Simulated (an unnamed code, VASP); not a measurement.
**Ti: VASP beside the unnamed code**

```xyz
1
Lattice="2.9034 0.0000 0.0000 -1.4517 2.5144 0.0000 0.0000 0.0000 2.4260" Properties=species:S:1:pos:R:3 pbc="T T T"
Ti    0.0000    0.0000    0.0000
```

Alike in both runs: task relaxation of cell and atoms; functional PBE; k mesh 6 × 6 × 8; occupations gaussian, width 0.1 eV; no spin polarisation.

|  | VASP | unnamed code |
| --- | --- | --- |
| version | VASP 6.6.1 | unnamed code |
| potentials or method | VASP PAW PBE potentials, release 64 (Ti_sv) | scalar-relativistic, plane waves, PAW |
| plane-wave cutoff (eV) | 600 | 420 |
| valence electrons in the cell | 12 | 12 |

The unnamed code gave:

* gap on the k mesh at the Fermi level, each at its own relaxed structure (eV): none
* relaxed volume (Å³/atom): 17.63
* relaxed length of the cell vector where the two differ most in proportion (Å): 2.738

Task: Estimate VASP's values.

Result: gap on the k mesh at the Fermi level, each at its own relaxed structure (eV): none; relaxed volume (Å³/atom): 17.60; relaxed length of the cell vector where the two differ most in proportion (Å): 2.736.

A gap of «none» marks a metal or a gap that the smearing closes.

The k mesh is coarse, so the values compare programs but aren't converged.

Run times:

- unnamed code: 11 s of wall time on 1 thread of an Arm Neoverse N1, started by `dft run input.yaml --threads 1 --pin off --max-ram 2560MiB --backend cpu --events-out ev --progress --plain --runs-dir out`.

Each run was timed once on a shared host, so it is rough. The unnamed code's time covers its whole relaxation, of 11 steps. The unnamed code was a development build.
